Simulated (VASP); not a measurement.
Wanted: the native input for a VASP 6.6.1 run.

- Task: single point
- Functional: HSE06
- Potentials or basis: VASP PAW PBE potentials, release 64 (Mo_sv, S)
- Cutoff: 520 eV
- k mesh: 6 × 6 × 1
- Occupations: gaussian, width 0.01 eV
- Spin: no spin polarisation
- Dipole correction: yes
- Grid for exact exchange (PRECFOCK): Normal
- Further INCAR settings: ALGO = Normal; EDIFF = 1e-07; NBANDS = 20
- Share of exact exchange: 0.25
- Screening parameter: 0.2079 1/Å

System: MoS2, a slab with vacuum.

```
CELL_PARAMETERS angstrom
3.15204 0.00000 0.00000
-1.57602 2.75732 0.00000
0.00000 0.00000 30.57252
ATOMIC_POSITIONS crystal
Mo 0.33365 0.66731 0.29438
S 0.66651 0.33301 0.34532
S 0.66651 0.33301 0.24344
```

This cell differs from its parent crystal: uniaxial x strain -1.0%.

The input as run:

POSCAR

```
MoS2
1.0
    3.1520395571      0.0000000000      0.0000000000
   -1.5760197785      2.7573195254      0.0000000000
    0.0000000000      0.0000000000     30.5725179208
Mo S
1 2
Direct
    0.3336534436      0.6673068873      0.2943820337
    0.6665066115      0.3330132230      0.3453239022
    0.6665066115      0.3330132230      0.2434401652
```

INCAR.step1

```
SYSTEM = MoS2
  PREC = Accurate
  ENCUT = 520
  EDIFF = 1E-5
  ISMEAR = 0
  SIGMA = 0.01
  LREAL = .False.
  LASPH = .True.
  NELM = 100
  ALGO = Normal
  ISIF = 2
  LWAVE = .True.
  LCHARG = .False.
  LDIPOL = .True.
  IDIPOL = 3
  DIPOL = 0.5 0.5 0.294
  GGA = PE
  NBANDS = 20
```

INCAR.step2

```
SYSTEM = MoS2
  PREC = Accurate
  ENCUT = 520
  EDIFF = 1E-7
  ISMEAR = 0
  SIGMA = 0.01
  LREAL = .False.
  LASPH = .True.
  NELM = 100
  ALGO = Normal
  ISIF = 2
  LWAVE = .False.
  LCHARG = .False.
  LDIPOL = .True.
  IDIPOL = 3
  DIPOL = 0.5 0.5 0.294
  GGA = PE
  LHFCALC = .True.
  HFSCREEN = 0.2079
  PRECFOCK = Normal
  ISTART = 1
  NBANDS = 20
```

KPOINTS

```
regular mesh
0
Gamma
  6 6 1
  0 0 0
```

Potentials or basis: VASP PAW PBE potentials, release 64 (Mo_sv, S).

Command:

```sh
$ cat potpaw_PBE.64/Mo_sv/POTCAR potpaw_PBE.64/S/POTCAR > POTCAR
$ cp INCAR.step1 INCAR
$ mpirun -np 1 vasp_std > vasp.out
$ cp INCAR.step2 INCAR
$ mpirun -np 1 vasp_std > vasp.out
```

It gave:

| Quantity | Value |
| --- | --- |
| Largest force | 0.345 eV/Å |
| Band gap on the k mesh | 2.19 eV |

Caveat: the cell differs from its parent crystal (uniaxial x strain -1.0%); the PAW data sets were made with another functional, which shifts forces and pressure a little.

Wall time 3 h on 1 thread of AMD EPYC 9755 128-Core Processor, with other jobs on the host, peak memory 0.51 GiB.
